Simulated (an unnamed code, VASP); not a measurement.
## Mo in VASP and in the unnamed code

The input INCAR:

```
SYSTEM = Mo
PREC = Accurate ; ENCUT = 520
EDIFF = 1E-6 ; ISMEAR = -1
SIGMA = 0.1 ; LREAL = .FALSE.
LASPH = .TRUE. ; NELM = 100
ALGO = Normal ; ISIF = 2
LWAVE = .FALSE. ; LCHARG = .FALSE.
GGA = CA ; NBANDS = 13
```

File KPOINTS:

```
regular mesh
0
G
  14 14 14
  0 0 0
```

The input POSCAR:

```
Mo
1.0
   -1.5565618036      1.5565618036      1.5565618036
    1.5565618036     -1.5565618036      1.5565618036
    1.5565618036      1.5565618036     -1.5565618036
Mo
1
Direct
    0.0000000000      0.0000000000      0.0000000000
```

Input for the unnamed code:

```yaml
crystal:
  lattice:
    - [-1.5565618036, 1.5565618036, 1.5565618036]
    - [1.5565618036, -1.5565618036, 1.5565618036]
    - [1.5565618036, 1.5565618036, -1.5565618036]
  atoms:
    - { symbol: Mo, position: [0.0, 0.0, 0.0] }
hamiltonian:
  xc: lda
  pseudopotentials:
    kind: paw
    paw:
      Mo: "pseudopotentials/Mo.paw"
basis:
  ecutwfc: 600
  fft_grid_basis: typed
kpoints:
  mp_grid: { grid: [14, 14, 14], shift: [0, 0, 0] }
magnetization:
  spin_polarized: false
scf:
  occupations: { method: fermi_dirac, width: 0.1 }
  lower_state_search: "off"
output:
  stress: true
  write_density: true
  write_potential: true
  elf: true
  volumetric_format: npy
```

Alike in both runs: task single point; functional LDA; k mesh 14 × 14 × 14; occupations fermi-dirac, width 0.1 eV; no spin polarisation.

|  | VASP | unnamed code |
| --- | --- | --- |
| version | VASP 6.6.1 | unnamed code |
| potentials or method | VASP PAW LDA potentials, release 64 (Mo_sv), cutoff 520 eV | plane waves (600 eV) with PAW, scalar-relativistic |
| valence electrons in the cell | 14 | 14 |

|  | VASP | unnamed code | unnamed code less VASP |
| --- | --- | --- | --- |
| pressure (GPa) | 1.2 | 0.0 | -1.20 |

LDA's correlation is that of Perdew and Zunger in VASP and of Perdew and Wang (1992) in the unnamed code.

Run times:

|  | VASP | unnamed code |
| --- | --- | --- |
| wall time | not given | 1.4 s |
| run on | 1 core | 2 threads |
| processor | Intel Xeon 8259CL | Arm Neoverse V1 |
| launch command | `mpirun -np 1 vasp_std > vasp.out` | `dft run input.yaml --threads 2 --pin off --max-ram 5120MiB --backend cpu --events-out ev --progress --plain --runs-dir out` |

Each time is that of a single run on a shared host, so it is rough. A run may also have computed things that aren't shown. The unnamed code was a development build.
